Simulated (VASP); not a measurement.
# InP in VASP: notebook, part 2 of 2

VASP 6.6.1.

### Step 3. Single point, LDA

This run uses another cell than the first one.

Contents of INCAR:

```
  PREC = Accurate
  ENCUT = 400
  EDIFF = 1E-6
  ISMEAR = 0
  SIGMA = 0.02
  LREAL = False
  LASPH = True
  NELM = 120
  ALGO = Normal
  ISIF = 2
  LWAVE = False
  LCHARG = True
  LDIPOL = True
  IDIPOL = 3
  DIPOL = 0.5 0.5 0.500
  GGA = CA
  LELF = True
  LVHAR = True
  LVACPOTAV = True
  NBANDS = 16
  GGA_COMPAT = False
  NELMDL = -8
```

Contents of KPOINTS:

```
regular mesh
0
Gamma
  9 9 1
```

Contents of POSCAR:

```
InP
1.0
    4.0790000000      0.0000000000      0.0000000000
   -2.0395000000      3.5325176220      0.0000000000
    0.0000000000      0.0000000000     28.0000000000
In P
1 1
Direct
    0.3333333333      0.6666666667      0.5178571429
    0.6666666667      0.3333333333      0.4821428571
```

Potentials or basis: VASP PAW LDA potentials, release 64 (In_d, P).

Started as:

```sh
cat potpaw_LDA.64/In_d/POTCAR potpaw_LDA.64/P/POTCAR > POTCAR
mpirun -np 1 vasp_std > vasp.out
```

OUTCAR:

```text
PREC = Accurate
   ENCUT = 400
   EDIFF = 1E-6
   ISMEAR = 0
   LREAL = False
   LASPH = True
   NELM = 120
   ISIF = 2
   GGA = CA
   NELMDL = -8

 ion  position               nearest neighbor table
   1  0.333  0.667  0.518-   2 2.56   2 2.56   2 2.56
   2  0.667  0.333  0.482-   1 2.56   1 2.56   1 2.56

  LATTYP: Found a hexagonal cell.
 ALAT       =     4.0790000000
 C/A-ratio  =     6.8644275558

  Lattice vectors:

 A1 = (   4.0790000000,   0.0000000000,   0.0000000000)
 A2 = (  -2.0395000000,   3.5325176220,   0.0000000000)
 A3 = (   0.0000000000,   0.0000000000,  28.0000000000)

Analysis of symmetry for initial positions (statically):
=====================================================================
 Subroutine PRICEL returns:
 Original cell was already a primitive cell.

 Routine SETGRP: Setting up the symmetry group for a
 hexagonal supercell.

 Subroutine GETGRP returns: Found  6 space group operations
 (whereof  6 operations were pure point group operations)
 out of a pool of 24 trial point group operations.

The static configuration has the point symmetry C_3v.

Analysis of symmetry for dynamics (positions and initial velocities):
=====================================================================
[... 155 lines left out ...]
 Fermi energy:        -3.2233247067

 k-point     1 :       0.0000    0.0000    0.0000
  band No.  band energies     occupation
      1     -17.6229      2.00000
      2     -17.5569      2.00000
      3     -17.5569      2.00000
      4     -17.4370      2.00000
      5     -17.4370      2.00000
      6     -13.7952      2.00000
[... 205 lines left out ...]
      3     -17.5400      2.00000
      4     -17.4335      2.00000
      5     -17.3945      2.00000
      6     -12.0779      2.00000
[... 8 lines left out ...]
     15       3.6759      0.00000
     16       4.2859      0.00000

------------------------ aborting loop because EDIFF is reached ----------------------------------------

  FORCE on cell =-STRESS in cart. coord.  units (eV):
  Direction    XX          YY          ZZ          XY          YZ          ZX
  --------------------------------------------------------------------------------------
  -------------------------------------------------------------------------------------
  Total       -1.0407696     -1.0407696     -1.6226346      0.0000000      0.0000000     -0.0000000
  in kB       -4.1330351     -4.1330351     -6.4436990      0.0000000      0.0000000     -0.0000000
  external PRESSURE =      -4.9032564 kB  Pullay stress =       0.0000000 kB

 VOLUME and BASIS-vectors are now :
 -----------------------------------------------------------------------------
  energy-cutoff  :      400.00
  volume of cell :      403.46
      direct lattice vectors                 reciprocal lattice vectors
     4.079000000  0.000000000  0.000000000     0.245158127  0.141542111  0.000000000
    -2.039500000  3.532517622  0.000000000     0.000000000  0.283084221  0.000000000
     0.000000000  0.000000000 28.000000000     0.000000000  0.000000000  0.035714286

 POSITION                                       TOTAL-FORCE (eV/Angst)
 -----------------------------------------------------------------------------------
     -0.00000      2.35501     14.50000        -0.000000     -0.000000     -1.609161
      2.03950      1.17751     13.50000         0.000000      0.000000      1.609161
 -----------------------------------------------------------------------------------
    total drift:                                0.000000     -0.000001     -0.001189

  FREE ENERGIE OF THE ION-ELECTRON SYSTEM (eV)
  ---------------------------------------------------
  free  energy   TOTEN  =        -8.1887170220 eV

  energy  without entropy=       -8.1887170220  energy(sigma->0) =       -8.18871702

 vacuum level on the upper side and lower side of the slab         0.360         2.032
```

OSZICAR:

```text
N       E                     dE             d eps       ncg     rms          rms(c)
DAV:   1     0.908783722956E+02    0.90878E+02   -0.59290E+03   472   0.625E+02
DAV:   2    -0.176763997424E-01   -0.90896E+02   -0.88733E+02   464   0.190E+02
DAV:   3    -0.865854249236E+01   -0.86409E+01   -0.85558E+01   512   0.642E+01
[... 19 lines left out ...]
DAV:  23    -0.818870407684E+01   -0.11335E-04   -0.22216E-07   376   0.180E-03    0.703E-04
DAV:  24    -0.818871222339E+01   -0.81466E-05   -0.20026E-07   368   0.121E-03    0.388E-04
DAV:  25    -0.818871511384E+01   -0.28904E-05   -0.58415E-08   392   0.761E-04    0.305E-04
DAV:  26    -0.818871672492E+01   -0.16111E-05   -0.19789E-08   368   0.506E-04    0.126E-04
DAV:  27    -0.818871702204E+01   -0.29712E-06   -0.32304E-09   408   0.230E-04
   1 F= -.81887170E+01 E0= -.81887170E+01  d E =-.131185E-28
```

It took 2.2 min on 1 thread of Intel Xeon Platinum 8259CL at 2.50GHz (Skylake/Cascade Lake), shared host; peak memory 0.31 GiB.

Results:

```
Free energy            : -8.1887 eV
Largest force          : 1.609 eV/Å
Band gap on the k mesh : 0.71 eV (least direct gap 1.00 eV)
```

Forces on the atoms (eV/Å):
```
In   0.000  0.000 -1.609
P    0.000  0.000  1.609
```

Levels at points of the mesh, in eV from the valence-band top:
```tsv
k point	band 6	band 7	band 8	band 9	band 10	band 11	band 12	band 13
(0.00, 0.00, 0.00)	-10.42	-3.44	0.00	0.00	1.00	2.42	3.82	4.29
```

Caveat: semilocal functionals underestimate gaps, and a narrow one can read as zero; spin-orbit coupling is left out, which moves the levels of the heavy elements.
